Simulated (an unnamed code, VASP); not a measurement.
## Zr2Pb3C3: VASP beside the unnamed code

The input INCAR:

```
  ALGO = Normal
  EDIFF = 1E-6
  ENCUT = 600
  GGA = PE
  GGA_COMPAT = F
  ISIF = 2
  ISMEAR = 0
  LASPH = T
  LCHARG = T
  LELF = T
  LREAL = F
  LVHAR = T
  LWAVE = F
  NBANDS = 49
  NELM = 120
  PREC = Accurate
  SIGMA = 0.1
```

File KPOINTS:

```
k-points
0
Gamma
  3 3 4
```

Contents of POSCAR:

```
Zr2Pb3C3
1.0
    6.9544448939      0.0000000000      0.0000000000
   -3.4772224469      6.0227259473      0.0000000000
    0.0000000000      0.0000000000      4.0315501625
Zr Pb C
2 3 3
Direct
    0.3333333333      0.6666666667      0.0000000000
    0.6666666667      0.3333333333      0.0000000000
    0.5000000000      0.0000000000      0.5000000000
    0.0000000000      0.5000000000      0.5000000000
    0.5000000000      0.5000000000      0.5000000000
    0.0000000000      0.0000000000      0.5000000000
    0.0000000000      0.0000000000      0.1668910102
    0.0000000000      0.0000000000      0.8331089898
```

Input for the unnamed code:

```yaml
crystal:
  lattice:
    - [6.9544448939, 0.0, 0.0]
    - [-3.4772224469, 6.0227259473, 0.0]
    - [0.0, 0.0, 4.0315501625]
  atoms:
    - { symbol: Zr, position: [0.3333333333, 0.6666666667, 0.0] }
    - { symbol: Zr, position: [0.6666666667, 0.3333333333, 0.0] }
    - { symbol: Pb, position: [0.5, 0.0, 0.5] }
    - { symbol: Pb, position: [0.0, 0.5, 0.5] }
    - { symbol: Pb, position: [0.5, 0.5, 0.5] }
    - { symbol: C, position: [0.0, 0.0, 0.5] }
    - { symbol: C, position: [0.0, 0.0, 0.1668910102] }
    - { symbol: C, position: [0.0, 0.0, 0.8331089898] }
basis:
  ecutwfc: 420
kpoints:
  mp_grid: { grid: [3, 3, 4] }
hamiltonian:
  xc: pbe
scf:
  occupations: { method: gaussian, width: 0.1 }
  lower_state_search: "off"
output:
  forces: true
  stress: true
  eigenvalues: true
```

Alike in both runs: task single point; functional PBE; k mesh 3 × 3 × 4; occupations gaussian, width 0.1 eV; no spin polarisation.

|  | VASP | unnamed code |
| --- | --- | --- |
| version | VASP 6.6.1 | unnamed code |
| potentials or method | VASP PAW PBE potentials, release 64 (Zr_sv, Pb_d, C) | scalar-relativistic, plane waves, PAW |
| plane-wave cutoff (eV) | 600 | 420 |
| valence electrons in the cell | 78 | 78 |

```tsv
	VASP	unnamed code	unnamed code less VASP
gap on the k mesh at the Fermi level (eV)	none	none	-
pressure (GPa)	4.3	4.3	+0.04
traceless stress, the component that is largest in VASP (GPa)	-3.14	-3.12	+0.025
rms of the force components (eV/Å)	0.134	0.134	+0.0003
```

Atom by atom the forces differ by 0.000 eV/Å (rms over components). A gap of «none» marks a metal or a gap that the smearing closes.

The k mesh is coarse, so the values compare programs but aren't converged. Neither program's run includes spin-orbit coupling.

Run times:

- unnamed code: 5 s of wall time on 1 thread of an Intel Xeon Platinum 8488C (Sapphire Rapids), started by `dft run input.yaml --threads 1 --pin off --max-ram 2560MiB --backend cpu --events-out ev --progress --plain --runs-dir out`.

Each time is that of a single run on a shared host, so it is rough. A time includes anything else that the run computed. The unnamed code was a development build.
